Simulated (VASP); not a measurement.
A run of VASP 6.6.1 is set up as follows.

The input INCAR:

```
PREC     = Accurate       # precision mode
ENCUT    = 500            # plane-wave cutoff, eV
EDIFF    = 1E-6           # SCF threshold, eV
ISMEAR   = -1             # smearing method
SIGMA    = 0.05           # smearing width, eV
LREAL    = False          # projectors in reciprocal space
LASPH    = True           # aspherical terms in the spheres
NELM     = 120            # most SCF steps
ALGO     = Normal         # electronic algorithm
ISIF     = 2              # what is computed and relaxed
LWAVE    = False          # write WAVECAR
LCHARG   = True           # write CHGCAR
GGA      = PS             # functional
LELF     = True           # ELF
LVHAR    = True         
NBANDS   = 13             # bands
GGA_COMPAT= False
```

Contents of KPOINTS:

```
Automatic mesh
0
Gamma
  8 8 8
```

File POSCAR:

```
Pb
1.0
    0.0123751000      2.4750200000      2.4750200000
    2.4750200000      0.0123751000      2.4750200000
    2.4873951000      2.4873951000      0.0000000000
Pb
1
Direct
    0.0000000000      0.0000000000      0.0000000000
```

Potentials or basis: VASP PAW PBE potentials, release 64 (Pb_d).

Launch:

```console
$ cat potpaw_PBE.64/Pb_d/POTCAR > POTCAR
$ mpirun -np 1 vasp_std > vasp.out
```

Q: What does it give for the pressure?

A: -0.4 GPa.

Q: Estimate the band gap on the k mesh.

A: Zero (bands 7 and 8 overlap by 8.68 eV).

Stress tensor (GPa, compression positive):
```
-0.35 -0.28  0.00
-0.28 -0.35  0.00
 0.00  0.00 -0.38
```

Caveat: the PAW data sets were made with another functional, which shifts forces and pressure a little; spin-orbit coupling is left out, which moves the levels of the heavy elements.

Time and hardware: the PBEsol single point behind this took 51 s (wall time) on one MPI rank of Intel Xeon 8259CL. The host was shared with other jobs, which can slow a run.
